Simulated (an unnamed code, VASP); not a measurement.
**InGaAs2: VASP beside the unnamed code**

```
CELL_PARAMETERS angstrom
4.14405 0.00127 0.00022
0.00140 4.14414 -0.00014
0.00014 -0.00035 5.90265
ATOMIC_POSITIONS crystal
In 0.00003 0.00003 0.50000
Ga 0.49999 0.49999 0.00000
As 0.50000 0.99997 0.76975
As 0.99998 0.50001 0.23025
```

Change from the starting cell: all atoms moved at random, sigma 0.4 Å a component, cell strained at random, sigma 0.06; relaxed back.

Alike in both runs: functional PBEsol; k mesh 8 × 8 × 6; occupations gaussian, width 0.15 eV; no spin polarisation.

The unnamed code relaxed the structure, and its values are those at the end. VASP's run is a single point on that final structure, the one shown.

|  | VASP | unnamed code |
| --- | --- | --- |
| version | VASP 6.6.1 | unnamed code |
| potentials or method | VASP PAW PBE potentials, release 64 (In_d, Ga_d, As) | scalar-relativistic, plane waves, PAW |
| plane-wave cutoff (eV) | 500 | 420 |
| valence electrons in the cell | 36 | 56 |

|  | VASP | unnamed code | unnamed code less VASP |
| --- | --- | --- | --- |
| gap on the k mesh at the Fermi level (eV) | none | none | - |
| pressure (GPa) | 0.1 | 0.0 | -0.12 |

VASP's potentials were made for PBE, not for PBEsol. A gap of «none» marks a metal or a gap that the smearing closes. VASP's potentials hold 36 valence electrons a cell and the unnamed code's 56, so a difference there can come from the potentials and not from the codes.

Time and hardware:

- unnamed code: 9.3 min of wall time on 2 threads of an AMD EPYC 7R43 (Zen 3), started by `dft run input.yaml --threads 2 --pin off --max-ram 5120MiB --backend cpu --events-out ev --progress --plain --runs-dir out`.

Each time is that of a single run on a host shared with other jobs, which can slow it. The unnamed code's time covers its whole relaxation, of 12 steps. The unnamed code was a development build.
